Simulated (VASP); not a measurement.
Hf7O16 (a cell with a defect), 23 atoms in the cell. The cell holds a defect, 23 atoms: a = 7.471 Å, b = 6.784 Å, c = 7.336 Å, α = 63.75°, β = 65.72°, γ = 61.72°. 

- Program: VASP 6.6.1
- Task: single point
- Functional: PBE
- Potentials or basis: VASP PAW PBE potentials, release 64 (Hf_pv, O)
- Cutoff: 520 eV
- k mesh: 1 × 1 × 1
- Occupations: fermi-dirac, width 0.01 eV
- Spin: collinear spin
- Starting moments: [0.0, -0.01, 0.0, 0.0, 0.0, 0.0, 0.0, 0.0, 0.01, 0.02, 0.04, 0.01, 0.0, 0.02, 0.02, 0.03, 0.01, 0.02, 0.0, 0.53, 0.07, 0.11, 0.15] μB
- Fixed moment: 1 μB
- Dipole correction: no
- Charge: -3
- Further INCAR settings: ALGO = Normal; EDIFF = 1e-06; NBANDS = 104; NELECT = 169.0

Potentials or basis: VASP PAW PBE potentials, release 64 (Hf_pv, O).

The run is started by

```console
$ cat potpaw_PBE.64/Hf_pv/POTCAR potpaw_PBE.64/O/POTCAR > POTCAR
$ mpirun -np 1 vasp_gam > vasp.out
```

Hardware: 1 thread of Intel Xeon 8481C, with other jobs on the host.

Problem. Estimate the wall time of this run.

Solution. Wall time 3.4 min on 1 thread of Intel Xeon 8481C, on a shared host, peak memory 0.49 GiB. Counts: scf iterations 20, k points 1.
